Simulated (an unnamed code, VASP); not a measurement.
**Pt: VASP beside the unnamed code**

```
Pt
1.0
     0.00000    1.86878    1.86878
     1.86878    0.00000    1.86878
     1.86878    1.86878    0.00000
Pt
1
Direct
  0.00000 0.00000 0.00000
```

Alike in both runs: task relaxation of cell and atoms; functional PBEsol; k mesh 10 × 10 × 10; occupations gaussian, width 0.1 eV; no spin polarisation.

|  | VASP | unnamed code |
| --- | --- | --- |
| version | VASP 6.6.1 | unnamed code |
| potentials or method | VASP PAW PBE potentials, release 64 (Pt), cutoff 600 eV | scalar-relativistic, plane waves, PAW |
| valence electrons in the cell | 10 | 18 |

VASP gave:

* gap on the k mesh at the Fermi level, each at its own relaxed structure (eV): none
* relaxed volume (Å³/atom): 15.02
* relaxed cell length with the largest relative difference (Å): 2.770

Estimate the unnamed code's values.

gap on the k mesh at the Fermi level, each at its own relaxed structure (eV): none; relaxed volume (Å³/atom): 15.06; relaxed cell length with the largest relative difference (Å): 2.772.

VASP's potentials were made for PBE, not for PBEsol. A gap of «none» marks a metal or a gap that the smearing closes. VASP's potentials hold 10 valence electrons a cell and the unnamed code's 18, so a difference there can come from the potentials and not from the codes.

Spin-orbit coupling is off throughout. Noted on VASP's run: the volume moved by over 15 %.

Cost of the runs:

|  | VASP | unnamed code |
| --- | --- | --- |
| wall time | not given | 3 s |
| run on | 1 core | 1 thread |
| processor | Intel Xeon 8259CL | Arm Neoverse V1 |
| launch command | `mpirun -np 1 vasp_std > vasp.out` | `dft run input.yaml --threads 1 --pin off --max-ram 2560MiB --backend cpu --events-out ev --progress --plain --runs-dir out` |

Each run was timed once on a host shared with other jobs, which can slow it. The unnamed code's time covers its whole relaxation, of 3 steps. The unnamed code was a development build. These times show the scale of the cost.
